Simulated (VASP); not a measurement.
# ReP (P6_3/mmc) in VASP: further runs

The runs below take ReP through single point, with PBE, PBE+D3(BJ).

All numbers are computed with VASP 6.6.1; they aren't measurements. Logs are shortened: lines on timing, memory, paths and dates and some standing lists are left out, and cuts for length are marked.

## Step 1: The cell of the first run

It takes space group P6_3/mmc (No. 194, hexagonal). The conventional cell has a = 3.643 Å, b = 3.643 Å, c = 5.083 Å, α = 90.00°, β = 90.00°, γ = 120.00°. Re (site symmetry -3m) has 6 P at 2.46 Å and 2 Re at 2.54 Å within 3.2 Å. P (site symmetry -6m2) has 6 Re at 2.46 Å and 6 P at 3.30 Å within 3.3 Å.

## Step 2: Single point, PBE (14.61 Å³/atom)

INCAR

```
  ALGO = Normal
  EDIFF = 1E-6
  ENCUT = 520
  GGA = PE
  ISIF = 2
  ISMEAR = 0
  LASPH = True
  LCHARG = False
  LREAL = False
  LWAVE = False
  NBANDS = 20
  NELM = 60
  PREC = Accurate
  SIGMA = 0.05
```

KPOINTS

```
k-points
0
Gamma
  10 10 8
```

POSCAR

```
ReP
1.0
    3.6432923794      0.0000000000      0.0000000000
   -1.8216461897      3.1551837540      0.0000000000
    0.0000000000      0.0000000000      5.0825018931
Re P
2 2
Direct
    0.0000000000      0.0000000000      0.0000000000
    0.0000000000      0.0000000000      0.5000000000
    0.3333333333      0.6666666667      0.2500000000
    0.6666666667      0.3333333333      0.7500000000
```

Potentials or basis: VASP PAW PBE potentials, release 64 (Re, P).

Started as:

```console
cat potpaw_PBE.64/Re/POTCAR potpaw_PBE.64/P/POTCAR > POTCAR
mpirun -np 1 vasp_std > vasp.out
```

OUTCAR:

```text
EDIFF = 1E-6
   ENCUT = 520
   GGA = PE
   ISIF = 2
   ISMEAR = 0
   LASPH = True
   LREAL = False
   NELM = 60
   PREC = Accurate

 ion  position               nearest neighbor table
   1  0.000  0.000  0.000-   3 2.46   4 2.46   4 2.46   3 2.46   4 2.46   3 2.46   2 2.54   2 2.54

   2  0.000  0.000  0.500-   3 2.46   4 2.46   4 2.46   3 2.46   4 2.46   3 2.46   1 2.54   1 2.54

   3  0.333  0.667  0.250-   1 2.46   2 2.46   1 2.46   2 2.46   1 2.46   2 2.46
   4  0.667  0.333  0.750-   1 2.46   2 2.46   1 2.46   2 2.46   1 2.46   2 2.46

  LATTYP: Found a hexagonal cell.
 ALAT       =     3.6432923794
 C/A-ratio  =     1.3950299245

  Lattice vectors:

 A1 = (   3.6432923794,   0.0000000000,   0.0000000000)
 A2 = (  -1.8216461897,   3.1551837540,   0.0000000000)
 A3 = (   0.0000000000,   0.0000000000,   5.0825018931)

Analysis of symmetry for initial positions (statically):
=====================================================================
 Subroutine PRICEL returns:
 Original cell was already a primitive cell.

 Routine SETGRP: Setting up the symmetry group for a
 hexagonal supercell.

 Subroutine GETGRP returns: Found 24 space group operations
 (whereof 12 operations were pure point group operations)
 out of a pool of 24 trial point group operations.

The static configuration has the point symmetry D_3d.
 The point group associated with its full space group is D_6h.

Analysis of symmetry for dynamics (positions and initial velocities):
=====================================================================
 Subroutine PRICEL returns:
 Original cell was already a primitive cell.

 Routine SETGRP: Setting up the symmetry group for a
 hexagonal supercell.

 Subroutine GETGRP returns: Found 24 space group operations
 (whereof 12 operations were pure point group operations)
 out of a pool of 24 trial point group operations.

The dynamic configuration has the point symmetry D_3d.
 The point group associated with its full space group is D_6h.

 Subroutine INISYM returns: Found 24 space group operations
 (whereof 12 operations are pure point group operations),
 and found     1 'primitive' translations

----------------------------------------------------------------------------------------

                                     Primitive cell

  volume of cell :      58.4247

  direct lattice vectors                    reciprocal lattice vectors
     3.643292379  0.000000000  0.000000000     0.274477010  0.158469376  0.000000000
    -1.821646190  3.155183754  0.000000000     0.000000000  0.316938752  0.000000000
     0.000000000  0.000000000  5.082501893     0.000000000  0.000000000  0.196753493

  length of vectors
     3.643292379  3.643292379  5.082501893     0.316938752  0.316938752  0.196753493

  position of ions in fractional coordinates (direct lattice)
     0.000000000  0.000000000  0.000000000
     0.000000000  0.000000000  0.500000000
     0.333333333  0.666666667  0.250000000
     0.666666667  0.333333333  0.750000000

  ion indices of the primitive-cell ions
   primitive index   ion index
                 1           1
                 2           2
                 3           3
                 4           4

----------------------------------------------------------------------------------------

 KPOINTS: k-points

Automatic generation of k-mesh.
 Grid dimensions read from file:
 generate k-points for:   10   10    8

 Generating k-lattice:

  Cartesian coordinates                     Fractional coordinates (reciprocal lattice)
     0.027447701  0.015846938  0.000000000     0.100000000 -0.000000000  0.000000000
     0.000000000  0.031693875  0.000000000     0.000000000  0.100000000  0.000000000
     0.000000000  0.000000000  0.024594187     0.000000000  0.000000000  0.125000000

  Length of vectors
     0.031693875  0.031693875  0.024594187

  Shift w.r.t. Gamma in fractional coordinates (k-lattice)
     0.000000000  0.000000000  0.000000000

 Subroutine IBZKPT returns following result:
 ===========================================

 Found     70 irreducible k-points:

 Following reciprocal coordinates:
            Coordinates               Weight
  0.000000  0.000000  0.000000      1.000000
  0.100000  0.000000  0.000000      6.000000
  0.200000  0.000000  0.000000      6.000000
  0.300000  0.000000  0.000000      6.000000
  0.400000  0.000000  0.000000      6.000000
  0.500000 -0.000000  0.000000      3.000000
[... 16 lines left out ...]
  0.300000  0.100000  0.125000     24.000000
  0.400000  0.100000  0.125000     24.000000
 [... further k-points ...]
   k-points           NKPTS =     70   k-points in BZ     NKDIM =     70   number of bands    NBANDS=     20
   number of dos      NEDOS =    301   number of ions     NIONS =      4
   total plane-waves  NPLWV =  31360
   dimension x,y,z NGX =    28 NGY =   28 NGZ =   40
   dimension x,y,z NGXF=    56 NGYF=   56 NGZF=   80
   ions per type =               2   2
   NGX,Y,Z   is equivalent  to a cutoff of  12.78, 12.78, 13.08 a.u.
   NGXF,Y,Z  is equivalent  to a cutoff of  25.55, 25.55, 26.17 a.u.
 SYSTEM =  unknown system
   PREC   = accura    normal or accurate (medium, high low for compatibility)
   ISTART =      0    job   : 0-new  1-cont  2-samecut
   ICHARG =      2    charge: 1-file 2-atom 10-const
   ISPIN  =      1    spin polarized calculation?
   LNONCOLLINEAR =      F non collinear calculations
   LSORBIT =      F    spin-orbit coupling
   LASPH  =      T    aspherical Exc in radial PAW
   ENCUT  =  520.0 eV  38.22 Ry    6.18 a.u.   6.77  6.77  9.45*2*pi/ulx,y,z
   NELM   =     60;   NELMIN=  2; NELMDL= -5     # of ELM steps
   EDIFF  = 0.1E-05   stopping-criterion for ELM
   LREAL  =      F    real-space projection
   EDIFFG = 0.1E-04   stopping-criterion for IOM
   NSW    =      0    number of steps for IOM
   IBRION =     -1    ionic relax: 0-MD 1-quasi-New 2-CG
   NFREE  =      0    steps in history (QN), initial steepest desc. (CG)
   ISIF   =      2    stress and relaxation
   ISYM   =      2    0-nonsym 1-usesym 2-fastsym
   POTIM  = 0.5000    time-step for ionic-motion
   TEBEG  =    0.0;   TEEND  =   0.0 temperature during run
   PSTRESS=    0.0 pullay stress
   NELECT =      24.0000    total number of electrons
   NUPDOWN=      -1.0000    fix difference up-down
   EMIN   =  10.00;   EMAX   =-10.00  energy-range for DOS
   EFERMI =   0.00;   METHOD = LEGACY
   ISMEAR =     0;   SIGMA  =   0.05  broadening in eV -4-tet -1-fermi 0-gaus
   EFERMI_NEDOS =   21; number of points for ismear=-14 and -15
   IALGO  =     38    algorithm
   IMIX   =      4    mixing-type and parameters
     AMIX     =   0.40;   BMIX     =  1.00
     AMIX_MAG =   1.60;   BMIX_MAG =  1.00
  volume/ion in A,a.u.               =      14.61        98.57
  Fermi-wavevector in a.u.,A,eV,Ry     =   1.216970  2.299740 20.150442  1.481016
  Thomas-Fermi vector in A             =   2.352306
   LORBIT       =      0    0 simple, 1 ext, 2 COOP (PROOUT), +10 PAW based schemes
   GGA     = PE    functional components
   LHFCALC =     F    Hartree Fock is set to
   AEXX    =    0.0000 exact exchange contribution
   IVDW    =     0    specifies the selected vdW correction
   LEPSILON=     F    determine dielectric tensor
   LRPA    =     F    only Hartree local field effects (RPA)
 non-spin polarized calculation
 Gauss-broadening in eV      SIGMA  =   0.05
  energy-cutoff  :      520.00
  volume of cell :       58.42
 maximum number of plane-waves:      1586
 NGX is ok and might be reduce to    28

 number of electron      23.9999999 magnetization

 Free energy of the ion-electron system (eV)
  ---------------------------------------------------
  ext. energy  EPLUGINS =         0.00000000
  ---------------------------------------------------
  free energy    TOTEN  =       -35.12940400 eV

  energy without entropy =      -35.12496297  energy(sigma->0) =      -35.12718348

 E-fermi :   8.9464     XC(G=0): -12.4035

 val. band max:        8.9275075069   @ k =   0.5000  -0.0000   0.2500
 cond. band min:       8.9537035594   @ k =   0.4000   0.1000   0.0000
 fundamental gap:      0.0261960525
 Fermi energy:         8.9463730659

 k-point     1 :       0.0000    0.0000    0.0000
  band No.  band energies     occupation
      1      -5.4994      2.00000
      2      -1.2300      2.00000
      3       1.0769      2.00000
      4       2.5340      2.00000
      5       2.5340      2.00000
      6       3.4380      2.00000
[... 12 lines left out ...]
     19      15.3612      0.00000
     20      15.6593      0.00000

 k-point     2 :       0.1000    0.0000    0.0000
  band No.  band energies     occupation
      1      -5.3401      2.00000
      2      -1.4344      2.00000
      3       1.2667      2.00000
      4       2.5807      2.00000
      5       2.8110      2.00000
      6       3.3947      2.00000
[... 12 lines left out ...]
     19      15.0523      0.00000
     20      16.2436      0.00000

 k-point     3 :       0.2000    0.0000    0.0000
  band No.  band energies     occupation
      1      -4.8809      2.00000
      2      -1.8656      2.00000
      3       1.8103      2.00000
      4       2.6688      2.00000
      5       3.1055      2.00000
      6       3.3807      2.00000
[... 12 lines left out ...]
     19      14.1006      0.00000
     20      17.3496      0.00000

 k-point     4 :       0.3000    0.0000    0.0000
  band No.  band energies     occupation
      1      -4.1946      2.00000
      2      -2.2630      2.00000
      3       2.1955      2.00000
      4       2.5944      2.00000
      5       2.6949      2.00000
      6       3.5949      2.00000
[... 429 lines left out ...]
 k-point    23 :       0.3000    0.1000    0.1250
  band No.  band energies     occupation
      1      -3.6585      2.00000
      2      -2.4577      2.00000
      3       1.6831      2.00000
      4       2.6093      2.00000
      5       2.9226      2.00000
      6       3.5847      2.00000
[... 12 lines left out ...]
     19      15.5253      0.00000
     20      16.7337      0.00000

 k-point    24 :       0.4000    0.1000    0.1250
  band No.  band energies     occupation
      1      -3.1622      2.00000
      2      -2.4421      2.00000
      3       0.8274      2.00000
      4       2.5529      2.00000
      5       3.2902      2.00000
      6       3.4789      2.00000
[... 12 lines left out ...]
     19      15.9748      0.00000
     20      16.5946      0.00000

 [... further k-points ...]
[... 5 lines left out ...]
  --------------------------------------------------------------------------------------
  -------------------------------------------------------------------------------------
  Total        5.0642775      5.0642775      4.9272564      0.0000000     -0.0000000     -0.0000000
  in kB      138.8774850    138.8774850    135.1199609      0.0000000     -0.0000000     -0.0000000
  external PRESSURE =     137.6249769 kB  Pullay stress =       0.0000000 kB

 VOLUME and BASIS-vectors are now :
 -----------------------------------------------------------------------------
  energy-cutoff  :      520.00
  volume of cell :       58.42
      direct lattice vectors                 reciprocal lattice vectors
     3.643292379  0.000000000  0.000000000     0.274477010  0.158469376  0.000000000
    -1.821646190  3.155183754  0.000000000     0.000000000  0.316938752  0.000000000
     0.000000000  0.000000000  5.082501893     0.000000000  0.000000000  0.196753493

 POSITION                                       TOTAL-FORCE (eV/Angst)
 -----------------------------------------------------------------------------------
      0.00000      0.00000      0.00000         0.000000      0.000000      0.000000
      0.00000      0.00000      2.54125         0.000000      0.000000      0.000000
     -0.00000      2.10346      1.27063         0.000000      0.000000      0.000000
      1.82165      1.05173      3.81188        -0.000000     -0.000000     -0.000000
 -----------------------------------------------------------------------------------
    total drift:                               -0.000000     -0.000000     -0.000000

  FREE ENERGIE OF THE ION-ELECTRON SYSTEM (eV)
  ---------------------------------------------------
  free  energy   TOTEN  =       -35.1294039999 eV

  energy  without entropy=      -35.1249629686  energy(sigma->0) =      -35.12718348
```

Wall time 84 s (1 thread of AMD EPYC 9755, shared host); peak memory 0.19 GiB.

Results:

* Free energy: -35.1294 eV
* Pressure: 13.8 GPa
* Band gap on the k mesh: zero (bands 12 and 13 overlap by 1.03 eV)

Levels at points of the mesh, in eV from the Fermi level:
```
           k point  band 8  band 9  band 10  band 11  band 12  band 13  band 14  band 15  band 16  band 17
(0.00, 0.00, 0.00)   -3.56   -2.13    -2.13    -0.53    -0.53     0.88     1.65     1.65     2.84     6.20
(0.50, 0.00, 0.00)   -3.71   -3.00    -1.46    -0.96    -0.13     0.12     1.06     1.53     3.26     5.13
(0.00, 0.00, 0.50)   -4.43   -2.00    -2.00    -2.00    -2.00    -0.44    -0.44     4.25     4.25     4.25
(0.50, 0.00, 0.50)   -3.99   -2.00    -2.00    -0.38    -0.38    -0.32    -0.32     2.36     2.36     4.44
```

Caveat: the cell stands under pressure; spin-orbit coupling is left out, which moves the levels of the heavy elements.

## Step 3: Single point, PBE (14.84 Å³/atom)

This run uses another cell than the first one, of 14.84 Å³/atom.

INCAR

```
SYSTEM = ReP
ALGO = Fast
EDIFF = 1E-6
ENCUT = 520
GGA = PE
ISIF = 2
ISMEAR = 0
LASPH = .TRUE.
LCHARG = .FALSE.
LREAL = .FALSE.
LWAVE = .FALSE.
NBANDS = 20
NELM = 100
PREC = Accurate
SIGMA = 0.05
```

KPOINTS

```
k-points
0
G
  10 10 8
  0 0 0
```

POSCAR

```
ReP
1.0
    3.6770233539      0.0000000000      0.0000000000
   -1.8385116770      3.1843956348      0.0000000000
    0.0000000000      0.0000000000      5.0688827782
Re P
2 2
Direct
    0.0000000000      0.0000000000      0.0000000000
    0.0000000000      0.0000000000      0.5000000000
    0.3333333333      0.6666666667      0.2500000000
    0.6666666667      0.3333333333      0.7500000000
```

Potentials or basis: VASP PAW PBE potentials, release 64 (Re, P).

Started as:

```console
cat potpaw_PBE.64/Re/POTCAR potpaw_PBE.64/P/POTCAR > POTCAR
mpirun -np 1 vasp_std > vasp.out
```

OUTCAR:

```text
SYSTEM = ReP
   EDIFF = 1E-6
   ENCUT = 520
   GGA = PE
   ISIF = 2
   ISMEAR = 0
   LASPH = .TRUE.
   LREAL = .FALSE.
   NELM = 100
   PREC = Accurate

 ion  position               nearest neighbor table
   1  0.000  0.000  0.000-   3 2.47   4 2.47   4 2.47   3 2.47   4 2.47   3 2.47   2 2.53   2 2.53

   2  0.000  0.000  0.500-   3 2.47   4 2.47   4 2.47   3 2.47   4 2.47   3 2.47   1 2.53   1 2.53

   3  0.333  0.667  0.250-   1 2.47   2 2.47   1 2.47   2 2.47   1 2.47   2 2.47
   4  0.667  0.333  0.750-   1 2.47   2 2.47   1 2.47   2 2.47   1 2.47   2 2.47

  LATTYP: Found a hexagonal cell.
 ALAT       =     3.6770233539
 C/A-ratio  =     1.3785288507

  Lattice vectors:

 A1 = (   3.6770233539,   0.0000000000,   0.0000000000)
 A2 = (  -1.8385116770,   3.1843956348,   0.0000000000)
 A3 = (   0.0000000000,   0.0000000000,   5.0688827782)

Analysis of symmetry for initial positions (statically):
=====================================================================
 Subroutine PRICEL returns:
 Original cell was already a primitive cell.

 Routine SETGRP: Setting up the symmetry group for a
 hexagonal supercell.
[... 169 lines left out ...]
  ext. energy  EPLUGINS =         0.00000000
  ---------------------------------------------------
  free energy    TOTEN  =       -35.20008092 eV

  energy without entropy =      -35.19595599  energy(sigma->0) =      -35.19801845

 E-fermi :   8.7304     XC(G=0): -12.3211

 val. band max:        8.7117353214   @ k =   0.2000   0.1000   0.0000
 cond. band min:       8.7511542042   @ k =   0.3000   0.2000   0.3750
 fundamental gap:      0.0394188828
 Fermi energy:         8.7304379698

 k-point     1 :       0.0000    0.0000    0.0000
  band No.  band energies     occupation
      1      -5.5694      2.00000
      2      -1.3434      2.00000
      3       1.0336      2.00000
      4       2.3816      2.00000
      5       2.3816      2.00000
      6       3.2463      2.00000
[... 541 lines left out ...]
     19      15.6377      0.00000
     20      16.4493      0.00000

 [... further k-points ...]
[... 5 lines left out ...]
  --------------------------------------------------------------------------------------
  -------------------------------------------------------------------------------------
  Total        3.7664319      3.7664319      3.5498404     -0.0000000      0.0000000      0.0000000
  in kB      101.6728616    101.6728616     95.8260874     -0.0000000      0.0000000      0.0000000
  external PRESSURE =      99.7239369 kB  Pullay stress =       0.0000000 kB

 VOLUME and BASIS-vectors are now :
 -----------------------------------------------------------------------------
  energy-cutoff  :      520.00
  volume of cell :       59.35
      direct lattice vectors                 reciprocal lattice vectors
     3.677023354  0.000000000  0.000000000     0.271959110  0.157015666  0.000000000
    -1.838511677  3.184395635  0.000000000     0.000000000  0.314031331  0.000000000
     0.000000000  0.000000000  5.068882778     0.000000000  0.000000000  0.197282132

 POSITION                                       TOTAL-FORCE (eV/Angst)
 -----------------------------------------------------------------------------------
      0.00000      0.00000      0.00000        -0.000000      0.000000      0.000000
      0.00000      0.00000      2.53444        -0.000000      0.000000      0.000000
     -0.00000      2.12293      1.26722         0.000000      0.000000      0.000000
      1.83851      1.06147      3.80166        -0.000000      0.000000     -0.000000
 -----------------------------------------------------------------------------------
    total drift:                               -0.000000     -0.000000     -0.000000

  FREE ENERGIE OF THE ION-ELECTRON SYSTEM (eV)
  ---------------------------------------------------
  free  energy   TOTEN  =       -35.2000809219 eV

  energy  without entropy=      -35.1959559851  energy(sigma->0) =      -35.19801845
```

Run time: 2.3 min. Hardware: 1 thread of AMD EPYC 9755, shared host; peak memory 0.19 GiB.

Results:

| Property | Result |
| --- | --- |
| Free energy | -35.2001 eV |
| Pressure | 10.0 GPa |
| Band gap on the k mesh | zero (bands 12 and 13 overlap by 1.02 eV) |

Stress tensor (GPa, compression positive):
```
10.17  0.00  0.00
 0.00 10.17  0.00
 0.00  0.00  9.58
```

Caveat: the cell stands under pressure; spin-orbit coupling is left out, which moves the levels of the heavy elements.

[end of part 1 of 3]

The gap in the log of VASP goes by the Fermi energy; the results here count the filled bands.